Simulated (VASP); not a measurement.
Here is a VASP 6.6.1 calculation.

File INCAR:

```
  PREC = Accurate
  ENCUT = 400
  EDIFF = 1E-6
  ISMEAR = 0
  SIGMA = 0.05
  LREAL = F
  LASPH = T
  NELM = 120
  ALGO = Normal
  ISIF = 2
  LWAVE = F
  LCHARG = F
  GGA = PE
  NBANDS = 48
  GGA_COMPAT = F
```

The input KPOINTS:

```
regular mesh
0
Gamma
  2 2 2
```

File POSCAR:

```
Si
1.0
    0.0000000000      5.4300000000      5.4300000000
    5.4300000000      0.0000000000      5.4300000000
    5.4300000000      5.4300000000      0.0000000000
Si
17
Direct
   -0.0075088398      0.0024937385      0.0025020258
    0.1217844383      0.1280590239      0.1280842541
    0.0004552486     -0.0014023941      0.5004751381
    0.1217577348      0.1280369245      0.6221113260
    0.0004410681      0.5004609576     -0.0013587477
    0.1217362799      0.6221401473      0.1280456722
    0.0004231123      0.5004402394      0.5004389503
    0.1251836096      0.6249009208      0.6249355433
    0.5021549724      0.0020820442      0.0020888582
    0.6239689687      0.1255546041      0.1253628913
    0.5020646409      0.0019930018      0.4939327808
    0.6281430018      0.1279442910      0.6219892265
    0.5019951197      0.4941310313      0.0019319521
    0.6281299263      0.6220146409      0.1279564457
    0.4989569061      0.5003478821      0.5003478821
    0.6281139963      0.6219819521      0.6219316759
    0.3738775322      0.8755952118      0.8753950276
```

Potentials or basis: VASP PAW PBE potentials, release 64 (Si).

Launch:

```sh
$ cat potpaw_PBE.64/Si/POTCAR > POTCAR
$ mpirun -np 1 vasp_std > vasp.out
```

Question: Estimate the band gap on the k mesh.

Answer: Zero (bands 34 and 35 overlap by 0.25 eV).

Question: Predict the pressure.

Answer: 5.3 GPa.

Question: Predict the largest force.

Answer: 0.017 eV/Å.

Forces on the atoms (eV/Å):
```
Si  -0.008  0.010  0.011
Si  -0.011 -0.001  0.000
Si  -0.008  0.007 -0.003
Si   0.001  0.010  0.000
Si  -0.009 -0.003  0.007
Si   0.001  0.000  0.010
Si   0.003  0.009  0.008
Si  -0.001  0.001  0.001
Si   0.006 -0.004 -0.003
Si   0.000  0.000  0.000
Si   0.002 -0.008  0.000
Si   0.003 -0.003 -0.010
Si   0.000  0.002 -0.009
Si   0.003 -0.010 -0.002
Si   0.007 -0.008 -0.009
Si   0.010 -0.002 -0.002
Si   0.001 -0.001  0.000
```

Caveat: the k points lie up to 0.50 Å⁻¹ apart.

The PBE single point behind this (17 atoms in its input) took 1.9 min of wall time on one MPI rank of Intel Xeon 8481C. The host was shared with other jobs, which can slow a run.
